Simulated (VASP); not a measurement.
Runs of VASP 6.6.1 on Cr. The structure is that of space group I4/mmm (No. 139), or close to it. The cells are those of the table. 

```tsv
cell	gap on the mesh (eV)	pressure (GPa)
a = 2.571 Å, angles 105.4, 105.4, 117.9°, 1 atom	none	-19.1
a = 2.502 Å, angles 106.3, 106.3, 115.9°, 1 atom	none	-6.1
a = 2.566 Å, angles 111.6, 111.6, 105.3°, 1 atom	none	(d)
a = 2.502 Å, angles 112.8, 112.8, 103.0°, 1 atom	none	(c)
a = 2.438 Å, angles 114.1, 114.1, 100.6°, 1 atom	none	18.7
a = 2.632 Å, angles 107.5, 107.5, 113.6°, 1 atom	none	(b)
a = 2.366 Å, angles 111.8, 111.8, 104.9°, 1 atom	none	44.5
a = 2.433 Å, angles 107.3, 107.3, 113.9°, 1 atom	none	(a)
a = 2.466 Å, angles 111.7, 111.7, 105.1°, 1 atom	none	2.0
a = 2.601 Å, angles 106.5, 106.5, 115.7°, 1 atom	none	-26.5
a = 2.402 Å, angles 112.9, 112.9, 102.7°, 1 atom	none	30.2
a = 2.533 Å, angles 107.4, 107.4, 113.7°, 1 atom	none	-15.9
```

Alike in all rows: task single point; level PBE; potentials or basis VASP PAW PBE potentials, release 64 (Cr_pv); no spin polarisation; k mesh 24 × 24 × 24; cutoff (eV) 520; smearing gaussian 0.15 eV.

Estimate the missing entries.

(a) 13.9; (b) -32.1; (c) -6.3; (d) -22.6.

Caveats: the run has no spin polarisation.

A gap of «none» marks levels without a gap at the run's occupations.

Timing: 12 timed runs behind this (PBE single point) took 42 to 76 s of wall time each (median 58 s), on one MPI rank of Intel Xeon 6975P-C (Granite Rapids) or Intel Xeon Platinum 8559C (Emerald Rapids). Launch command: `mpirun -np 1 vasp_std > vasp.out`. The hosts were shared with other jobs.
